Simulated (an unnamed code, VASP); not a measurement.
## Two plane-wave programs on Si2W

The input INCAR:

```
ALGO = Normal
EDIFF = 1E-7
ENCUT = 520
GGA = PE
ISIF = 2
ISMEAR = 0
LASPH = T
LCHARG = T
LELF = T
LREAL = F
LVHAR = T
LWAVE = F
NBANDS = 18
NELM = 60
PREC = Accurate
SIGMA = 0.15
```

The input KPOINTS:

```
k-points
0
Gamma
  20 20 20
```

File POSCAR:

```
Si2W
1.0
   -1.6144976568      1.6144976568      3.8547456313
    1.6144976568     -1.6144976568      3.8547456313
    1.6144976568      1.6144976568     -3.8547456313
Si W
2 1
Direct
    0.3345744059      0.3345744059      0.0000000000
    0.6654255941      0.6654255941      0.0000000000
    0.0000000000      0.0000000000      0.0000000000
```

Input for the unnamed code:

```yaml
crystal:
  lattice:
    - [-1.6144976568, 1.6144976568, 3.8547456313]
    - [1.6144976568, -1.6144976568, 3.8547456313]
    - [1.6144976568, 1.6144976568, -3.8547456313]
  atoms:
    - { symbol: Si, position: [0.3345744059, 0.3345744059, 0.0] }
    - { symbol: Si, position: [0.6654255941, 0.6654255941, 0.0] }
    - { symbol: W, position: [0.0, 0.0, 0.0] }
basis:
  ecutwfc: 420
kpoints:
  mp_grid: { grid: [20, 20, 20] }
hamiltonian:
  xc: pbe
scf:
  occupations: { method: gaussian, width: 0.15 }
output:
  forces: true
  stress: true
  eigenvalues: true
```

Change from the starting cell: strain -0.0200 x Voigt [0, 0, 1, 0, 0, 0], atoms carried along.

Alike in both runs: task single point; functional PBE; k mesh 20 × 20 × 20; occupations gaussian, width 0.15 eV; no spin polarisation.

|  | VASP | unnamed code |
| --- | --- | --- |
| version | VASP 6.6.1 | unnamed code |
| potentials or method | VASP PAW PBE potentials, release 64 (Si, W_sv) | scalar-relativistic, plane waves, PAW |
| plane-wave cutoff (eV) | 520 | 420 |
| valence electrons in the cell | 22 | 22 |

The unnamed code gave:

| Item | Value |
| --- | --- |
| gap on the k mesh at the Fermi level (eV) | none |
| pressure (GPa) | 5.3 |
| traceless stress, the component that is largest in VASP (GPa) | 6.45 |
| rms of the force components (eV/Å) | 0.025 |

**Question.** Estimate VASP's values.

**Answer.** gap on the k mesh at the Fermi level (eV): none; pressure (GPa): 5.4; traceless stress, the component that is largest in VASP (GPa): 6.40; rms of the force components (eV/Å): 0.025.

Atom by atom the forces differ by 0.001 eV/Å (rms over components). A gap of «none» marks a metal or a gap that the smearing closes. The functional is the same, so the differences come from potentials, cutoffs and numerics.

Neither program's run includes spin-orbit coupling.

Time and hardware:

- unnamed code: 13 s of wall time on 1 thread of an Intel Xeon 6975P-C (Granite Rapids), started by `dft run input.yaml --threads 1 --pin off --max-ram 2560MiB --backend cpu --events-out ev --progress --plain --runs-dir out`.

Each time is that of a single run on a shared host, so it is rough. A time includes anything else that the run computed. The unnamed code was a development build. These times show the scale of the cost.
